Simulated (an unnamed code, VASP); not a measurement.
# One calculation of NiO2, two programs

```
Ni O
1.0
     2.74165    0.00000    0.00000
    -1.37082    2.37434    0.00000
     0.00000    0.00000    4.52400
Ni O
1 2
Cartesian
  0.0000 0.0000 2.2620
  0.0000 1.5829 1.3299
  1.3708 0.7914 3.1941
```

Alike in both runs: task single point; functional PBEsol; k mesh 11 × 11 × 6; occupations fermi-dirac, width 0.05 eV; collinear spin.

|  | VASP | unnamed code |
| --- | --- | --- |
| version | VASP 6.6.1 | unnamed code |
| potentials or method | VASP PAW PBE potentials, release 64 (Ni, O) | unnamed-code PAW |
| plane-wave cutoff (eV) | 520 | 420 |
| valence electrons in the cell | 22 | 30 |

VASP gave:

- gap on the k mesh at the Fermi level (eV): 0.93
- least direct gap on the mesh (eV): 1.23
- pressure (GPa): 9.5
- traceless stress, the component that is largest in VASP (GPa): -3.76
- rms of the force components (eV/Å): 0.226
- net moment per atom (μB): 0.00

Question: What did the unnamed code give for the same quantities?

Answer: gap on the k mesh at the Fermi level (eV): 0.96; least direct gap on the mesh (eV): 1.26; pressure (GPa): 8.5; traceless stress, the component that is largest in VASP (GPa): -3.42; rms of the force components (eV/Å): 0.189; net moment per atom (μB): 0.00.

VASP's potentials were made for PBE, not for PBEsol. Atom by atom the forces differ by 0.037 eV/Å (rms over components). VASP's potentials hold 22 valence electrons a cell and the unnamed code's 30, so a difference there can come from the potentials and not from the codes.

Noted on the unnamed code's run: odd divisions of the mesh miss points on the zone boundary, where band edges often lie, so the gap on the mesh can be too wide.

Time and hardware:

- unnamed code: 5.7 s of wall time on 1 thread of an Intel Xeon at 2.3 GHz, started by `dft run input.yaml --threads 1 --pin off --max-ram 3584MiB --backend cpu --events-out ev --progress --plain --runs-dir out`.

Each run was timed once on a host shared with other jobs, which can slow it. A run may also have computed things that aren't shown. The unnamed code was a development build.
